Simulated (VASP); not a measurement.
# BaO (Fm-3m) in VASP: notebook, part 2 of 2

VASP 6.6.1. Earlier steps stand in the parts before.

**5. Single point, LDA**

This run uses another cell than the first one, of 19.55 Å³/atom.

File INCAR:

```
SYSTEM = BaO
PREC = Accurate ; ENCUT = 600
EDIFF = 1E-6 ; ISMEAR = -1
SIGMA = 0.05 ; LREAL = .False.
LASPH = .True. ; NELM = 120
ALGO = Normal ; ISIF = 2
LWAVE = .False. ; LCHARG = .True.
LELF = .True. ; LVHAR = .True.
NBANDS = 15 ; GGA_COMPAT = .False.
```

File KPOINTS:

```
regular mesh
0
Gamma
  8 8 8
  0 0 0
```

File POSCAR:

```
BaO
1.0
    0.0000000000      2.6938617990      2.6938617990
    2.6938617990      0.0000000000      2.6938617990
    2.6938617990      2.6938617990      0.0000000000
Ba O
1 1
Direct
    0.0000000000      0.0000000000      0.0000000000
    0.5000000000      0.5000000000      0.5000000000
```

Potentials or basis: VASP PAW LDA potentials, release 64 (Ba_sv, O).

The run is started by

```console
$ cat potpaw_LDA.64/Ba_sv/POTCAR potpaw_LDA.64/O/POTCAR > POTCAR
$ mpirun -np 1 vasp_std > vasp.out
```

OUTCAR:

```text
SYSTEM = BaO
   PREC = Accurate
   ENCUT = 600
   EDIFF = 1E-6
   ISMEAR = -1
   LREAL = .False.
   LASPH = .True.
   NELM = 120
   ISIF = 2

 ion  position               nearest neighbor table
   1  0.000  0.000  0.000-   2 2.69   2 2.69   2 2.69   2 2.69   2 2.69   2 2.69
   2  0.500  0.500  0.500-   1 2.69   1 2.69   1 2.69   1 2.69   1 2.69   1 2.69

  LATTYP: Found a face centered cubic cell.
 ALAT       =     5.3877235980

  Lattice vectors:

 A1 = (   0.0000000000,   2.6938617990,   2.6938617990)
 A2 = (   2.6938617990,   0.0000000000,   2.6938617990)
 A3 = (   2.6938617990,   2.6938617990,   0.0000000000)

Analysis of symmetry for initial positions (statically):
=====================================================================
 Subroutine PRICEL returns:
 Original cell was already a primitive cell.

 Routine SETGRP: Setting up the symmetry group for a
 face centered cubic supercell.

 Subroutine GETGRP returns: Found 48 space group operations
 (whereof 48 operations were pure point group operations)
 out of a pool of 48 trial point group operations.

The static configuration has the point symmetry O_h .

Analysis of symmetry for dynamics (positions and initial velocities):
=====================================================================
 Subroutine PRICEL returns:
 Original cell was already a primitive cell.

 Routine SETGRP: Setting up the symmetry group for a
 face centered cubic supercell.

 Subroutine GETGRP returns: Found 48 space group operations
 (whereof 48 operations were pure point group operations)
 out of a pool of 48 trial point group operations.

The dynamic configuration has the point symmetry O_h .

 Subroutine INISYM returns: Found 48 space group operations
 (whereof 48 operations are pure point group operations),
 and found     1 'primitive' translations

----------------------------------------------------------------------------------------

                                     Primitive cell

  volume of cell :      39.0981

  direct lattice vectors                    reciprocal lattice vectors
     0.000000000  2.693861799  2.693861799    -0.185607146  0.185607146  0.185607146
     2.693861799  0.000000000  2.693861799     0.185607146 -0.185607146  0.185607146
     2.693861799  2.693861799  0.000000000     0.185607146  0.185607146 -0.185607146

  length of vectors
     3.809695891  3.809695891  3.809695891     0.321481007  0.321481007  0.321481007

  position of ions in fractional coordinates (direct lattice)
     0.000000000  0.000000000  0.000000000
     0.500000000  0.500000000  0.500000000

  ion indices of the primitive-cell ions
   primitive index   ion index
                 1           1
                 2           2

----------------------------------------------------------------------------------------

 KPOINTS: regular mesh

Automatic generation of k-mesh.
 Grid dimensions read from file:
 generate k-points for:    8    8    8

 Generating k-lattice:

  Cartesian coordinates                     Fractional coordinates (reciprocal lattice)
    -0.023200893  0.023200893  0.023200893     0.125000000  0.000000000  0.000000000
     0.023200893 -0.023200893  0.023200893     0.000000000  0.125000000  0.000000000
     0.023200893  0.023200893 -0.023200893     0.000000000  0.000000000  0.125000000

[... 39 lines left out ...]
   number of dos      NEDOS =    301   number of ions     NIONS =      2
   total plane-waves  NPLWV =  27000
   dimension x,y,z NGX =    30 NGY =   30 NGZ =   30
   dimension x,y,z NGXF=    60 NGYF=   60 NGZF=   60
   ions per type =               1   1
   NGX,Y,Z   is equivalent  to a cutoff of  13.09, 13.09, 13.09 a.u.
   NGXF,Y,Z  is equivalent  to a cutoff of  26.18, 26.18, 26.18 a.u.
 SYSTEM =  BaO
   PREC   = accura    normal or accurate (medium, high low for compatibility)
   ISTART =      0    job   : 0-new  1-cont  2-samecut
   ICHARG =      2    charge: 1-file 2-atom 10-const
   ISPIN  =      1    spin polarized calculation?
   LNONCOLLINEAR =      F non collinear calculations
   LSORBIT =      F    spin-orbit coupling
   LASPH  =      T    aspherical Exc in radial PAW
   ENCUT  =  600.0 eV  44.10 Ry    6.64 a.u.   7.61  7.61  7.61*2*pi/ulx,y,z
   NELM   =    120;   NELMIN=  2; NELMDL= -5     # of ELM steps
   EDIFF  = 0.1E-05   stopping-criterion for ELM
   LREAL  =      F    real-space projection
   EDIFFG = 0.1E-04   stopping-criterion for IOM
   NSW    =      0    number of steps for IOM
   IBRION =     -1    ionic relax: 0-MD 1-quasi-New 2-CG
   NFREE  =      0    steps in history (QN), initial steepest desc. (CG)
   ISIF   =      2    stress and relaxation
   ISYM   =      2    0-nonsym 1-usesym 2-fastsym
   POTIM  = 0.5000    time-step for ionic-motion
   TEBEG  =    0.0;   TEEND  =   0.0 temperature during run
   PSTRESS=    0.0 pullay stress
   NELECT =      16.0000    total number of electrons
   NUPDOWN=      -1.0000    fix difference up-down
   EMIN   =  10.00;   EMAX   =-10.00  energy-range for DOS
   EFERMI =   0.00;   METHOD = LEGACY
   ISMEAR =    -1;   SIGMA  =   0.05  broadening in eV -4-tet -1-fermi 0-gaus
   EFERMI_NEDOS =   21; number of points for ismear=-14 and -15
   IALGO  =     38    algorithm
   IMIX   =      4    mixing-type and parameters
     AMIX     =   0.40;   BMIX     =  1.00
     AMIX_MAG =   1.60;   BMIX_MAG =  1.00
  volume/ion in A,a.u.               =      19.55       131.92
  Fermi-wavevector in a.u.,A,eV,Ry     =   1.215429  2.296827 20.099439  1.477267
  Thomas-Fermi vector in A             =   2.350816
   LORBIT       =      0    0 simple, 1 ext, 2 COOP (PROOUT), +10 PAW based schemes
   GGA     = CA    functional components
   LHFCALC =     F    Hartree Fock is set to
   AEXX    =    0.0000 exact exchange contribution
   IVDW    =     0    specifies the selected vdW correction
   LEPSILON=     F    determine dielectric tensor
   LRPA    =     F    only Hartree local field effects (RPA)
 non-spin polarized calculation
  energy-cutoff  :      600.00
  volume of cell :       39.10
 maximum number of plane-waves:      1323
   NGX = 15   NGY = 15   NGZ = 15

 number of electron      15.9999997 magnetization

 Free energy of the ion-electron system (eV)
  ---------------------------------------------------
  ext. energy  EPLUGINS =         0.00000000
  ---------------------------------------------------
  free energy    TOTEN  =       -13.08196115 eV

  energy without entropy =      -13.08196115  energy(sigma->0) =      -13.08196115

 E-fermi :   2.9345     XC(G=0): -10.4501

 val. band max:        2.1788670456   @ k =   0.5000   0.5000   0.0000
 cond. band min:       3.6613642309   @ k =   0.5000   0.5000   0.0000
 fundamental gap:      1.4824971853
 Fermi energy:         2.9344643367

 k-point     1 :       0.0000    0.0000    0.0000
  band No.  band energies     occupation
      1     -23.6514      2.00000
      2     -12.7880      2.00000
      3      -7.9728      2.00000
      4      -7.9728      2.00000
      5      -7.9728      2.00000
      6       1.5690      2.00000
      7       1.5690      2.00000
      8       1.5690      2.00000
      9       5.8442      0.00000
     10       6.6832      0.00000
     11       6.6832      0.00000
     12       6.6832      0.00000
     13       9.2175      0.00000
     14       9.2175      0.00000
[... 401 lines left out ...]
      2     -13.6131      2.00000
      3      -8.8046      2.00000
      4      -8.7704      2.00000
      5      -8.0775      2.00000
      6       0.2184      2.00000
      7       0.9990      2.00000
      8       1.0476      2.00000
      9       6.9217      0.00000
     10       7.5643      0.00000
     11      10.2805      0.00000
     12      10.4628      0.00000
     13      12.8037      0.00000
     14      14.3930      0.00000
     15      14.7816      0.00000

 [... further k-points ...]

------------------------ aborting loop because EDIFF is reached ----------------------------------------

  FORCE on cell =-STRESS in cart. coord.  units (eV):
  Direction    XX          YY          ZZ          XY          YZ          ZX
  --------------------------------------------------------------------------------------
  -------------------------------------------------------------------------------------
  Total        1.1667874      1.1667874      1.1667874      0.0000000      0.0000000      0.0000000
  in kB       47.8130444     47.8130444     47.8130444      0.0000000      0.0000000      0.0000000
  external PRESSURE =      47.8130444 kB  Pullay stress =       0.0000000 kB

 VOLUME and BASIS-vectors are now :
 -----------------------------------------------------------------------------
  energy-cutoff  :      600.00
  volume of cell :       39.10
      direct lattice vectors                 reciprocal lattice vectors
     0.000000000  2.693861799  2.693861799    -0.185607146  0.185607146  0.185607146
     2.693861799  0.000000000  2.693861799     0.185607146 -0.185607146  0.185607146
     2.693861799  2.693861799  0.000000000     0.185607146  0.185607146 -0.185607146

 POSITION                                       TOTAL-FORCE (eV/Angst)
 -----------------------------------------------------------------------------------
      0.00000      0.00000      0.00000         0.000000     -0.000000      0.000000
      2.69386      2.69386      2.69386        -0.000000      0.000000     -0.000000
 -----------------------------------------------------------------------------------
    total drift:                                0.000000      0.000000      0.000000

  FREE ENERGIE OF THE ION-ELECTRON SYSTEM (eV)
  ---------------------------------------------------
  free  energy   TOTEN  =       -13.0819611545 eV

  energy  without entropy=      -13.0819611452  energy(sigma->0) =      -13.08196115
```

Run time: 12 s. Hardware: 1 thread of Intel Xeon 6975P-C (Granite Rapids), shared host; peak memory 0.16 GiB.

What came out:

```yaml
Free_energy: -13.0820 eV
Pressure: 4.8 GPa
Band_gap_on_the_k_mesh: 1.48 eV
```

Caveat: the cell stands under pressure; spin-orbit coupling is left out, which moves the levels of the heavy elements.

**6. Single point, LDA**

File INCAR:

```
ALGO = Normal ; EDIFF = 1E-6
ENCUT = 600 ; GGA_COMPAT = F
ISIF = 2 ; ISMEAR = -1
LASPH = T ; LCHARG = T
LELF = T ; LREAL = F
LVHAR = T ; LWAVE = F
NBANDS = 15 ; NELM = 120
PREC = Accurate ; SIGMA = 0.05
```

File KPOINTS:

```
k-points
0
Gamma
  8 8 8
```

File POSCAR:

```
BaO
1.0
    0.0000000000      2.7128332818      2.7128332818
    2.7128332818      0.0000000000      2.7128332818
    2.7128332818      2.7128332818      0.0000000000
Ba O
1 1
Direct
    0.0000000000      0.0000000000      0.0000000000
    0.5000000000      0.5000000000      0.5000000000
```

Potentials or basis: VASP PAW LDA potentials, release 64 (Ba_sv, O).

The run is started by

```console
$ cat potpaw_LDA.64/Ba_sv/POTCAR potpaw_LDA.64/O/POTCAR > POTCAR
$ mpirun -np 1 vasp_std > vasp.out
```

Run time: 7.9 s. Hardware: 1 thread of Intel Xeon 6975P-C (Granite Rapids), shared host; peak memory 0.16 GiB.

Results (log left out):

```
Free energy            : -13.1020 eV
Pressure               : 2.6 GPa
Band gap on the k mesh : 1.58 eV
```

Levels at points of the mesh, in eV from the valence-band top:
```
           k point  band 4  band 5  band 6  band 7  band 8  band 9  band 10  band 11  band 12  band 13
(0.00, 0.00, 0.00)  -10.17  -10.17   -0.54   -0.54   -0.54    3.58     4.54     4.54     4.54     7.01
(0.50, 0.00, 0.00)  -10.31  -10.31   -2.35   -1.83   -1.83    4.86     7.29     7.29     8.27    11.00
(0.50, 0.50, 0.00)  -10.90  -10.90   -0.27   -0.27    0.00    1.58     6.18     9.18     9.53    10.17
```

Caveat: spin-orbit coupling is left out, which moves the levels of the heavy elements.

**7. Overview**

```csv
level,potentials or basis,cell,gap on the mesh (eV),pressure (GPa)
PBE,"VASP PAW PBE potentials, release 64 (Ba_sv, O)","a = 3.837 Å, angles 60.0°, 2 atoms",1.74,8.8
PBE,"VASP PAW PBE potentials, release 64 (Ba_sv, O)","a = 3.889 Å, angles 60.0°, 2 atoms",1.90,4.8
PBE,"VASP PAW PBE potentials, release 64 (Ba_sv, O)","a = 3.940 Å, angles 60.0°, 2 atoms",2.04,1.6
LDA,"VASP PAW LDA potentials, release 64 (Ba_sv, O)","a = 3.810 Å, angles 60.0°, 2 atoms",1.48,4.8
LDA,"VASP PAW LDA potentials, release 64 (Ba_sv, O)","a = 3.837 Å, angles 60.0°, 2 atoms",1.58,2.6
```

Alike in all rows: task single point; no spin polarisation; k mesh 8 × 8 × 8; cutoff (eV) 600; smearing fermi-dirac 0.05 eV.

Caveats: spin-orbit coupling is left out, which moves the levels of the heavy elements; the cell stands under pressure (at least some runs).

Absolute energies hang on the potentials; compare differences alone.
